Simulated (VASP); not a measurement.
Write the native input for VASP 6.6.1 that does the following.

| Item | Value |
| --- | --- |
| Task | single point |
| Functional | PBEsol |
| Potentials or basis | VASP PAW PBE potentials, release 64 (Al, Ni) |
| Cutoff | 520 eV |
| k mesh | 12 × 12 × 8 |
| Occupations | gaussian, width 0.1 eV |
| Spin | no spin polarisation |
| Dipole correction | no |
| Further INCAR settings | ALGO = Fast; EDIFF = 1e-06; NBANDS = 22 |

The structure of Al3Ni2 lies in POSCAR:

```
Al3Ni2
1.0
    4.0031396444      0.0000000000      0.0000000000
   -2.0015698222      3.4668206269      0.0000000000
    0.0971892923      0.0000000000      4.8594646131
Al Ni
3 2
Direct
    0.0000000000      0.0000000000      0.0000000000
    0.3340028390      0.6667879054      0.6477894865
    0.6659971610      0.3332120946      0.3522105135
    0.3323090701      0.6666928237      0.1455517037
    0.6676909299      0.3333071763      0.8544482963
```

This cell differs from its parent crystal: shear of c along a, cell held: +2.0 %, then relaxed in part.

One way to write it, as run:

INCAR

```
PREC = Accurate
ENCUT = 520
EDIFF = 1E-6
ISMEAR = 0
SIGMA = 0.1
LREAL = False
LASPH = True
NELM = 100
ALGO = Fast
ISIF = 2
LWAVE = False
LCHARG = False
GGA = PS
NBANDS = 22
```

KPOINTS

```
Automatic mesh
0
Gamma
  12 12 8
```

Potentials or basis: VASP PAW PBE potentials, release 64 (Al, Ni).

Run with:

```console
$ cat potpaw_PBE.64/Al/POTCAR potpaw_PBE.64/Ni/POTCAR > POTCAR
$ mpirun -np 1 vasp_std > vasp.out
```

Results of the run:

```json
{
 "Pressure": "0.2 GPa",
 "Largest force": "0.012 eV/Å",
 "Band gap on the k mesh": "zero (an odd number of electrons rules out a gap without spin polarisation)"
}
```

Caveat: the cell differs from its parent crystal (shear of c along a, cell held: +2.0 %, then relaxed in part); the PAW data sets were made with another functional, which shifts forces and pressure a little.

Run time: 13 min on 1 thread of Intel(R) Xeon(R) Platinum 8259CL CPU @ 2.50GHz (Skylake/Cascade Lake) (shared host), peak memory 0.77 GiB.
